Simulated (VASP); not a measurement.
**PbO: relaxation of cell and atoms with PBE**

Crystal: PbO.

```
Pb O
1.0
     5.87600    0.00000    0.00000
     0.00000    5.47600    0.00000
     0.00000    0.00000    4.74300
Pb O
4 4
Direct
  0.23100 0.01400 0.25000
  0.76900 0.98600 0.75000
  0.23100 0.48600 0.75000
  0.76900 0.51400 0.25000
  0.86800 0.08200 0.25000
  0.13200 0.91800 0.75000
  0.86800 0.41800 0.75000
  0.13200 0.58200 0.25000
```

```yaml
Program: VASP 6.6.1
Task: relaxation of cell and atoms
Functional: PBE
Potentials_or_basis: VASP PAW PBE potentials, release 64 (Pb_d, O)
Cutoff: 600 eV
k_mesh: 4 × 6 × 6
Occupations: fermi-dirac, width 0.02 eV
Spin: no spin polarisation
Dipole_correction: no
Further_INCAR_settings: ALGO = Normal; EDIFF = 1e-06; IBRION = 2; EDIFFG = -0.01; NSW = 80; ISIF = 3
```

* Relaxed volume: 21.87 Å³/atom
* Relaxed cell: a = 6.273 Å, b = 5.814 Å, c = 4.797 Å, α = 90.00°, β = 90.00°, γ = 90.00°
* Space group after relaxing (to 0.1 Å): Pbcm (No. 57)
* Energy gained by relaxing: 59.8 meV/atom
* Ionic steps: 31
* Pressure after relaxing: 0.0 GPa
* Largest force after relaxing: 0.008 eV/Å
* Band gap on the k mesh: 2.26 eV (least direct gap 2.55 eV)

Forces on the atoms (eV/Å):
```
Pb  -0.007  0.002  0.000
Pb   0.007 -0.002  0.000
Pb  -0.007 -0.002  0.000
Pb   0.007  0.002  0.000
O    0.003 -0.006  0.000
O   -0.003  0.006  0.000
O    0.003  0.006  0.000
O   -0.003 -0.006  0.000
```

Stress tensor (GPa, compression positive):
```
 0.05  0.00  0.00
 0.00 -0.05  0.00
 0.00  0.00  0.04
```

Step by step:
```tsv
step	energy change (eV)	largest force (eV/Å)	pressure (GPa)	volume (Å³)
1	0.0000	0.9476	2.33	152.62
2	-0.2236	0.9818	-1.98	158.75
3	-0.2290	0.9211	-1.49	157.79
4	-0.3368	0.2052	1.42	155.99
5	-0.3369	0.2306	1.33	156.04
6	-0.3938	0.1391	0.91	159.06
7	-0.4219	0.1789	0.48	163.65
8	-0.4366	0.1659	-0.71	167.11
9	-0.4366	0.1592	-0.65	166.94
10	-0.4494	0.1457	0.16	166.83
11	-0.4494	0.1492	0.22	166.83
12	-0.4564	0.1215	0.21	167.67
13	-0.4614	0.1510	0.26	169.80
14	-0.4619	0.1322	0.24	169.33
15	-0.4670	0.1161	-0.05	170.57
16	-0.4697	0.1085	-0.38	172.11
17	-0.4737	0.0652	0.10	172.13
18	-0.4737	0.0687	0.15	172.13
19	-0.4751	0.0558	0.12	172.60
20	-0.4769	0.0334	0.07	173.43
21	-0.4773	0.0447	0.00	175.11
22	-0.4776	0.0329	0.03	174.45
23	-0.4784	0.0356	-0.09	174.97
24	-0.4784	0.0350	-0.09	174.95
25	-0.4784	0.0282	0.16	174.68
26	-0.4786	0.0117	0.04	174.82
27	-0.4786	0.0117	0.04	174.82
28	-0.4786	0.0214	-0.02	174.89
29	-0.4786	0.0118	0.03	174.83
30	-0.4786	0.0113	0.03	174.83
31	-0.4787	0.0076	0.01	174.94
```

Final structure:
```cif
data_structure
_symmetry_space_group_name_H-M 'P 1'
_symmetry_Int_Tables_number 1
_cell_length_a 6.2725
_cell_length_b 5.8139
_cell_length_c 4.7971
_cell_angle_alpha 90.000
_cell_angle_beta 90.000
_cell_angle_gamma 90.000
_cell_volume 174.94
loop_
_atom_site_label
_atom_site_type_symbol
_atom_site_fract_x
_atom_site_fract_y
_atom_site_fract_z
_atom_site_occupancy
Pb1 Pb 0.21620 0.97937 0.25000 1
Pb2 Pb 0.78380 0.02063 0.75000 1
Pb3 Pb 0.21620 0.52063 0.75000 1
Pb4 Pb 0.78380 0.47937 0.25000 1
O1 O 0.87240 0.09741 0.25000 1
O2 O 0.12760 0.90259 0.75000 1
O3 O 0.87240 0.40259 0.75000 1
O4 O 0.12760 0.59741 0.25000 1
```

Levels at points of the mesh, in eV from the valence-band top:
| k point | band 38 | band 39 | band 40 | band 41 | band 42 | band 43 |
| --- | --- | --- | --- | --- | --- | --- |
| (0.00, 0.00, 0.00) | -1.06 | -0.18 | 0.00 | 3.18 | 3.41 | 4.90 |
| (0.50, 0.00, 0.00) | -0.74 | -0.40 | -0.02 | 2.69 | 3.23 | 4.11 |
| (0.00, 0.50, 0.00) | -0.97 | -0.21 | -0.21 | 3.79 | 3.79 | 4.49 |
| (0.50, 0.50, 0.00) | -0.76 | -0.41 | -0.41 | 2.83 | 2.83 | 4.15 |
| (0.00, 0.00, 0.50) | -0.76 | -0.26 | -0.26 | 3.97 | 3.97 | 4.47 |
| (0.50, 0.00, 0.50) | -0.51 | -0.33 | -0.33 | 2.98 | 2.98 | 3.72 |
| (0.00, 0.50, 0.50) | -0.68 | -0.68 | -0.68 | 3.25 | 3.25 | 3.25 |
| (0.50, 0.50, 0.50) | -0.50 | -0.50 | -0.50 | 2.47 | 2.47 | 2.47 |

It took 2.5 h on 1 thread of Oxide Virtual Turin-like Processor (shared host), peak memory 0.49 GiB.

Caveat: spin-orbit coupling is left out, which moves the levels of the heavy elements. Zero-point motion and thermal expansion aren't in these numbers.
